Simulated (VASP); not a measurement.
Set up this calculation in VASP 6.6.1, as the native input.

```yaml
Task: single point
Functional: PBE
Potentials_or_basis: VASP PAW PBE potentials, release 64 (O, H, Li_sv)
Cutoff: 650 eV
k_mesh: 1 × 1 × 1
Occupations: fermi-dirac, width 0.05 eV
Spin: no spin polarisation
Dipole_correction: no
Further_INCAR_settings: ALGO = Normal; EDIFF = 1e-06; NBANDS = 45
```

The structure of LiH13O7 lies in POSCAR:

```
LiH13O7
1.0
    6.6282230000      0.0000000000      0.0000000000
    0.0000000000      6.6282230000      0.0000000000
    0.0000000000      0.0000000000      6.6282230000
O H Li
7 13 1
Direct
    0.4029285074      0.3053608788      0.3312954317
    0.3545595856      0.7001574932      0.6415294114
    0.6400056244     -0.2050474162      0.3213530987
    0.9630032061     -0.1382120064      0.7140827941
    0.7702215209      0.5196113649      1.0829750297
    0.8534866736      0.2186558901      0.7144297951
    0.1275605845      0.4222398673      0.8360008406
    0.5559408608      0.3204478787      0.3369530566
    0.3678059715      0.2767408399      0.4780617671
    0.3639135255      0.7647449399      0.7789870679
    0.3333020027      0.5654154967      0.6840144033
    0.6162285125     -0.2712793459      0.4463187192
    0.5742413917     -0.0696114177      0.3471971296
    0.8423222936     -0.0457286968      0.7043516792
    1.0057597640     -0.1771817273      0.5689911157
    0.7047892022      0.6154590755      1.1735272033
    0.8661446665      0.4404498762      1.1562676754
    0.9765965931      0.2944982388      0.7666157279
    0.7499144190      0.3142320347      0.7317949321
    0.2237251221      0.3117426797      0.8430766436
   -0.0392865478      0.6003268146     -0.1355114335
```

The input as run:

INCAR

```
ALGO = Normal
EDIFF = 1E-6
ENCUT = 650
GGA = PE
GGA_COMPAT = F
ISIF = 2
ISMEAR = -1
LASPH = T
LCHARG = F
LREAL = F
LWAVE = F
NBANDS = 45
NELM = 120
PREC = Accurate
SIGMA = 0.05
```

KPOINTS

```
k-points
0
Gamma
  1 1 1
```

Potentials or basis: VASP PAW PBE potentials, release 64 (O, H, Li_sv).

The run is started by

```sh
$ cat potpaw_PBE.64/O/POTCAR potpaw_PBE.64/H/POTCAR potpaw_PBE.64/Li_sv/POTCAR > POTCAR
$ mpirun -np 1 vasp_gam > vasp.out
```

It gave:

```
Pressure      : 0.9 GPa
Largest force : 2.931 eV/Å
```

Caveat: the k points lie up to 0.95 Å⁻¹ apart, too coarse for converged energies, forces and pressures; the atoms stand as in a frame of molecular dynamics.

It took 36 s on 1 thread of Intel Xeon 8481C, on a shared host, peak memory 0.41 GiB.
